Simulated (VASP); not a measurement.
# HgSe (F-43m) in VASP: single point with HSE06

Aim: the single point of HgSe with HSE06.

Everything below comes from runs of VASP 6.6.1. Logs are shortened: lines on timing, memory, paths and dates and some standing lists are left out, and cuts for length are marked.

### Step 1. The cell of the first run

The structure is cubic, space group F-43m (No. 216). The conventional cell has a = 6.555 Å, b = 6.555 Å, c = 6.555 Å, α = 90.00°, β = 90.00°, γ = 90.00°. Hg (site symmetry -43m) has 4 Se at 2.84 Å within 3.7 Å. Within 3.7 Å of Se (site symmetry -43m) lie 4 Hg at 2.84 Å.

### Step 2. Single point, HSE06 (strain +6.0%)

File POSCAR:

```
HgSe
1.0
    0.0000000000      3.2772971479      3.2772971479
    3.2772971479      0.0000000000      3.2772971479
    3.2772971479      3.2772971479      0.0000000000
Hg Se
1 1
Direct
    0.0000000000      0.0000000000      0.0000000000
    0.2500000000      0.2500000000      0.2500000000
```

File INCAR.step1:

```
PREC = Accurate
ENCUT = 400
EDIFF = 1E-5
ISMEAR = -1
SIGMA = 0.02
LREAL = F
LASPH = T
NELM = 120
ALGO = Normal
ISIF = 2
LWAVE = T
NBANDS = 16
GGA = PE
GGA_COMPAT = F
```

File INCAR.step2:

```
PREC = Accurate
ENCUT = 400
EDIFF = 1E-6
ISMEAR = -1
SIGMA = 0.02
LREAL = F
LASPH = T
NELM = 120
ALGO = Normal
ISIF = 2
LWAVE = F
LCHARG = T
GGA = PE
LHFCALC = T
HFSCREEN = 0.2079
PRECFOCK = Normal
LELF = T
LVHAR = T
NBANDS = 16
ISTART = 1
GGA_COMPAT = F
```

File KPOINTS:

```
Automatic mesh
0
Gamma
  6 6 6
```

Potentials or basis: VASP PAW PBE potentials, release 64 (Hg, Se).

Started as:

```
$ cat potpaw_PBE.64/Hg/POTCAR potpaw_PBE.64/Se/POTCAR > POTCAR
$ cp INCAR.step1 INCAR
$ mpirun -np 1 vasp_std > vasp.out
$ cp INCAR.step2 INCAR
$ mpirun -np 1 vasp_std > vasp.out
```

OUTCAR:

```text
PREC = Accurate
   ENCUT = 400
   EDIFF = 1E-6
   ISMEAR = -1
   LREAL = F
   LASPH = T
   NELM = 120
   ISIF = 2
   GGA = PE
   LHFCALC = T
   HFSCREEN = 0.2079
   PRECFOCK = Normal
   ISTART = 1

 ion  position               nearest neighbor table
   1  0.000  0.000  0.000-   2 2.84   2 2.84   2 2.84   2 2.84
   2  0.250  0.250  0.250-   1 2.84   1 2.84   1 2.84   1 2.84

  LATTYP: Found a face centered cubic cell.
 ALAT       =     6.5545942958

  Lattice vectors:

 A1 = (   0.0000000000,   3.2772971479,   3.2772971479)
 A2 = (   3.2772971479,   0.0000000000,   3.2772971479)
 A3 = (   3.2772971479,   3.2772971479,   0.0000000000)

Analysis of symmetry for initial positions (statically):
=====================================================================
 Subroutine PRICEL returns:
 Original cell was already a primitive cell.

 Routine SETGRP: Setting up the symmetry group for a
 face centered cubic supercell.

 Subroutine GETGRP returns: Found 24 space group operations
 (whereof 24 operations were pure point group operations)
 out of a pool of 48 trial point group operations.

The static configuration has the point symmetry T_d .

Analysis of symmetry for dynamics (positions and initial velocities):
=====================================================================
 Subroutine PRICEL returns:
 Original cell was already a primitive cell.

 Routine SETGRP: Setting up the symmetry group for a
 face centered cubic supercell.

 Subroutine GETGRP returns: Found 24 space group operations
 (whereof 24 operations were pure point group operations)
 out of a pool of 48 trial point group operations.

The dynamic configuration has the point symmetry T_d .

 Subroutine INISYM returns: Found 24 space group operations
 (whereof 24 operations are pure point group operations),
 and found     1 'primitive' translations

----------------------------------------------------------------------------------------

                                     Primitive cell

  volume of cell :      70.4008

  direct lattice vectors                    reciprocal lattice vectors
     0.000000000  3.277297148  3.277297148    -0.152564744  0.152564744  0.152564744
     3.277297148  0.000000000  3.277297148     0.152564744 -0.152564744  0.152564744
     3.277297148  3.277297148  0.000000000     0.152564744  0.152564744 -0.152564744

  length of vectors
     4.634798074  4.634798074  4.634798074     0.264249888  0.264249888  0.264249888

  position of ions in fractional coordinates (direct lattice)
     0.000000000  0.000000000  0.000000000
     0.250000000  0.250000000  0.250000000

  ion indices of the primitive-cell ions
   primitive index   ion index
                 1           1
                 2           2

----------------------------------------------------------------------------------------

 KPOINTS: Automatic mesh

Automatic generation of k-mesh.
 Grid dimensions read from file:
 generate k-points for:    6    6    6

 Generating k-lattice:

  Cartesian coordinates                     Fractional coordinates (reciprocal lattice)
    -0.025427457  0.025427457  0.025427457     0.166666667  0.000000000  0.000000000
     0.025427457 -0.025427457  0.025427457     0.000000000  0.166666667  0.000000000
     0.025427457  0.025427457 -0.025427457     0.000000000  0.000000000  0.166666667

  Length of vectors
     0.044041648  0.044041648  0.044041648

  Shift w.r.t. Gamma in fractional coordinates (k-lattice)
     0.000000000  0.000000000  0.000000000

 Subroutine IBZKPT returns following result:
 ===========================================

 Found     16 irreducible k-points:

 Following reciprocal coordinates:
            Coordinates               Weight
  0.000000  0.000000  0.000000      1.000000
  0.166667  0.000000  0.000000      8.000000
  0.333333  0.000000  0.000000      8.000000
  0.500000  0.000000  0.000000      4.000000
  0.166667  0.166667  0.000000      6.000000
  0.333333  0.166667  0.000000     24.000000
[... 8 lines left out ...]
 -0.333333  0.333333  0.166667     24.000000
 -0.333333  0.500000  0.166667     12.000000
   k-points           NKPTS =     16   k-points in BZ     NKDIM =    216   number of bands    NBANDS=     16
   number of dos      NEDOS =    301   number of ions     NIONS =      2
   total plane-waves  NPLWV =  27000
   dimension x,y,z NGX =    30 NGY =   30 NGZ =   30
   dimension x,y,z NGXF=    60 NGYF=   60 NGZF=   60
   ions per type =               1   1
   NGX,Y,Z   is equivalent  to a cutoff of  10.76, 10.76, 10.76 a.u.
   NGXF,Y,Z  is equivalent  to a cutoff of  21.52, 21.52, 21.52 a.u.
 SYSTEM =  unknown system
   PREC   = accura    normal or accurate (medium, high low for compatibility)
   ISTART =      1    job   : 0-new  1-cont  2-samecut
   ICHARG =      0    charge: 1-file 2-atom 10-const
   ISPIN  =      1    spin polarized calculation?
   LNONCOLLINEAR =      F non collinear calculations
   LSORBIT =      F    spin-orbit coupling
   LASPH  =      T    aspherical Exc in radial PAW
   ENCUT  =  400.0 eV  29.40 Ry    5.42 a.u.   7.56  7.56  7.56*2*pi/ulx,y,z
   NELM   =    120;   NELMIN=  2; NELMDL=  0     # of ELM steps
   EDIFF  = 0.1E-05   stopping-criterion for ELM
   LREAL  =      F    real-space projection
   EDIFFG = 0.1E-04   stopping-criterion for IOM
   NSW    =      0    number of steps for IOM
   IBRION =     -1    ionic relax: 0-MD 1-quasi-New 2-CG
   NFREE  =      0    steps in history (QN), initial steepest desc. (CG)
   ISIF   =      2    stress and relaxation
   ISYM   =      3    0-nonsym 1-usesym 2-fastsym
   POTIM  = 0.5000    time-step for ionic-motion
   TEBEG  =    0.0;   TEEND  =   0.0 temperature during run
   PSTRESS=    0.0 pullay stress
   NELECT =      18.0000    total number of electrons
   NUPDOWN=      -1.0000    fix difference up-down
   EMIN   =  10.00;   EMAX   =-10.00  energy-range for DOS
   EFERMI =   0.00;   METHOD = LEGACY
   ISMEAR =    -1;   SIGMA  =   0.02  broadening in eV -4-tet -1-fermi 0-gaus
   EFERMI_NEDOS =   21; number of points for ismear=-14 and -15
   IALGO  =     38    algorithm
   IMIX   =      1    mixing-type and parameters
     AMIX     =   0.40;   BMIX     =  1.00
     AMIX_MAG =   1.60;   BMIX_MAG =  1.00
  volume/ion in A,a.u.               =      35.20       237.54
  Fermi-wavevector in a.u.,A,eV,Ry     =   1.039058  1.963535 14.689419  1.079642
  Thomas-Fermi vector in A             =   2.173571
   LORBIT       =      0    0 simple, 1 ext, 2 COOP (PROOUT), +10 PAW based schemes
   GGA     = PE    functional components
   LHFCALC =     T    Hartree Fock is set to
   PRECFOCK=normal    Normal, Fast or Accurate (Low or Medium for compatibility)
   ENCUT4O =  -1.0   cutoff for four orbital integrals eV
   NKREDX  =     1    reduce k-point grid by
   NKREDY  =     1    reduce k-point grid by
   NKREDZ  =     1    reduce k-point grid by
   AEXX    =    0.2500 exact exchange contribution
   HFSCREEN=    0.2079 screening length (either q_TF or 0.3 A-1)
   HFSCREENC=   0.2079 screening length for correlation (either q_TF or 0.3 A-1)
   ENCUTFOCK=  -1.0 apply spherical cutoff to Coloumb kernel
   IVDW    =     0    specifies the selected vdW correction
   LEPSILON=     F    determine dielectric tensor
   LRPA    =     F    only Hartree local field effects (RPA)
 non-spin polarized calculation
  energy-cutoff  :      400.00
  volume of cell :       70.40
 maximum number of plane-waves:      1303
  NGX = 24; NGY = 24; NGZ = 24

 number of electron      18.0000006 magnetization

 Free energy of the ion-electron system (eV)
  ---------------------------------------------------
  ext. energy  EPLUGINS =         0.00000000
  ---------------------------------------------------
  free energy    TOTEN  =        -5.04577990 eV

  energy without entropy =       -5.04542454  energy(sigma->0) =       -5.04560222

 E-fermi :  -0.6367     XC(G=0):  -6.7272

 val. band max:       -0.6506191686   @ k =   0.0000   0.0000   0.0000
 cond. band min:       0.5238067555   @ k =   0.1667   0.0000   0.0000
 fundamental gap:      1.1744259241
 Fermi energy:        -0.6367286907

 k-point     1 :       0.0000    0.0000    0.0000
  band No.  band energies     occupation
      1     -13.9042      2.00000
      2      -7.8076      2.00000
      3      -7.8076      2.00000
      4      -7.8076      2.00000
      5      -7.3946      2.00000
      6      -7.3946      2.00000
[... 8 lines left out ...]
     15      11.2499      0.00000
     16      11.2499      0.00000

 k-point     2 :       0.1667    0.0000    0.0000
  band No.  band energies     occupation
      1     -13.8310      2.00000
      2      -7.7775      2.00000
      3      -7.7775      2.00000
      4      -7.7319      2.00000
      5      -7.3953      2.00000
      6      -7.3953      2.00000
[... 8 lines left out ...]
     15      10.3383      0.00000
     16      10.3383      0.00000

 k-point     3 :       0.3333    0.0000    0.0000
  band No.  band energies     occupation
      1     -13.6807      2.00000
      2      -7.7255      2.00000
      3      -7.7255      2.00000
      4      -7.4635      2.00000
      5      -7.3848      2.00000
      6      -7.3848      2.00000
[... 8 lines left out ...]
     15      10.5733      0.00000
     16      10.5733      0.00000

 k-point     4 :       0.5000    0.0000    0.0000
  band No.  band energies     occupation
      1     -13.6035      2.00000
      2      -7.7055      2.00000
      3      -7.7055      2.00000
      4      -7.3717      2.00000
      5      -7.3717      2.00000
      6      -7.1982      2.00000
[... 8 lines left out ...]
     15      11.7386      0.00000
     16      11.7386      0.00000
[... 172 lines left out ...]
 k-point    14 :       0.5000    0.3333    0.1667
  band No.  band energies     occupation
      1     -13.5806      2.00000
      2      -7.6545      2.00000
      3      -7.6393      2.00000
      4      -7.4735      2.00000
      5      -7.3694      2.00000
      6      -7.2614      2.00000
[... 8 lines left out ...]
     15      11.6438      0.00000
     16      12.5025      0.00000

 k-point    15 :      -0.3333    0.3333    0.1667
  band No.  band energies     occupation
      1     -13.5296      2.00000
      2      -7.6376      2.00000
      3      -7.6151      2.00000
      4      -7.4233      2.00000
      5      -7.3870      2.00000
      6      -7.0987      2.00000
[... 8 lines left out ...]
     15      11.5054      0.00000
     16      12.4590      0.00000

 k-point    16 :      -0.3333    0.5000    0.1667
  band No.  band energies     occupation
      1     -13.5045      2.00000
      2      -7.6021      2.00000
      3      -7.5812      2.00000
      4      -7.4653      2.00000
      5      -7.3694      2.00000
      6      -7.0771      2.00000
[... 8 lines left out ...]
     15      12.3158      0.00000
     16      12.3571      0.00000

------------------------ aborting loop because EDIFF is reached ----------------------------------------

  FORCE on cell =-STRESS in cart. coord.  units (eV):
  Direction    XX          YY          ZZ          XY          YZ          ZX
  --------------------------------------------------------------------------------------
  -------------------------------------------------------------------------------------
  Total       -2.5317108     -2.5317108     -2.5317108     -0.0000000      0.0000000     -0.0000000
  in kB      -57.6165464    -57.6165464    -57.6165464     -0.0000000      0.0000000     -0.0000000
  external PRESSURE =     -57.6165464 kB  Pullay stress =       0.0000000 kB

 VOLUME and BASIS-vectors are now :
 -----------------------------------------------------------------------------
  energy-cutoff  :      400.00
  volume of cell :       70.40
      direct lattice vectors                 reciprocal lattice vectors
     0.000000000  3.277297148  3.277297148    -0.152564744  0.152564744  0.152564744
     3.277297148  0.000000000  3.277297148     0.152564744 -0.152564744  0.152564744
     3.277297148  3.277297148  0.000000000     0.152564744  0.152564744 -0.152564744

 POSITION                                       TOTAL-FORCE (eV/Angst)
 -----------------------------------------------------------------------------------
      0.00000      0.00000      0.00000         0.000000     -0.000000     -0.000000
      1.63865      1.63865      1.63865        -0.000000      0.000000      0.000000
 -----------------------------------------------------------------------------------
    total drift:                                0.000020      0.000022      0.000016

  FREE ENERGIE OF THE ION-ELECTRON SYSTEM (eV)
  ---------------------------------------------------
  free  energy   TOTEN  =        -5.0457798963 eV

  energy  without entropy=       -5.0454245410  energy(sigma->0) =       -5.04560222
```

Wall time 77 min (1 thread of Intel Xeon 8259CL, shared host); peak memory 0.29 GiB.

Results:

```
Free energy            : -5.0458 eV
Pressure               : -5.8 GPa
Band gap on the k mesh : zero (filled and empty bands touch)
```

Caveat: the cell differs from its parent crystal (strain +6.0%); the cell stands under tension; the PAW data sets were made with another functional, which shifts forces and pressure a little; spin-orbit coupling is left out, which moves the levels of the heavy elements.
